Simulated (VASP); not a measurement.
A run of VASP 6.6.1 is set up as follows.

The input INCAR:

```
ALGO = Normal
EDIFF = 1E-6
ENCUT = 600
GGA = CA
GGA_COMPAT = False
ISIF = 2
ISMEAR = 0
LASPH = True
LCHARG = False
LREAL = False
LWAVE = False
NBANDS = 35
NELM = 120
PREC = Accurate
SIGMA = 0.02
```

Contents of KPOINTS:

```
k-points
0
Gamma
  6 6 8
```

The input POSCAR:

```
SnO2
1.0
    4.7222781753      0.0000000000      0.0000000000
    0.0000000000      4.7222781753      0.0000000000
    0.0000000000      0.0000000000      3.1904916916
Sn O
2 4
Direct
    0.0000000000      0.0000000000      0.0000000000
    0.5000000000      0.5000000000      0.5000000000
    0.3060686164      0.3060686164      0.0000000000
    0.1939313836      0.8060686164      0.5000000000
    0.6939313836      0.6939313836      0.0000000000
    0.8060686164      0.1939313836      0.5000000000
```

Potentials or basis: VASP PAW LDA potentials, release 64 (Sn_d, O).

The run is started by

```bash
$ cat potpaw_LDA.64/Sn_d/POTCAR potpaw_LDA.64/O/POTCAR > POTCAR
$ mpirun -np 1 vasp_std > vasp.out
```

(1) Estimate the largest force.

(2) Estimate the band gap on the k mesh.

(3) Estimate the pressure.

Results:

(1) 0.020 eV/Å.

(2) 1.20 eV.

(3) 0.9 GPa.

Caveat: spin-orbit coupling is left out, which moves the levels of the heavy elements.

The LDA single point behind this (6 atoms in its input) took 2.1 min of wall time on one MPI rank of Intel Xeon 8481C. The host was shared, so the time is rough.
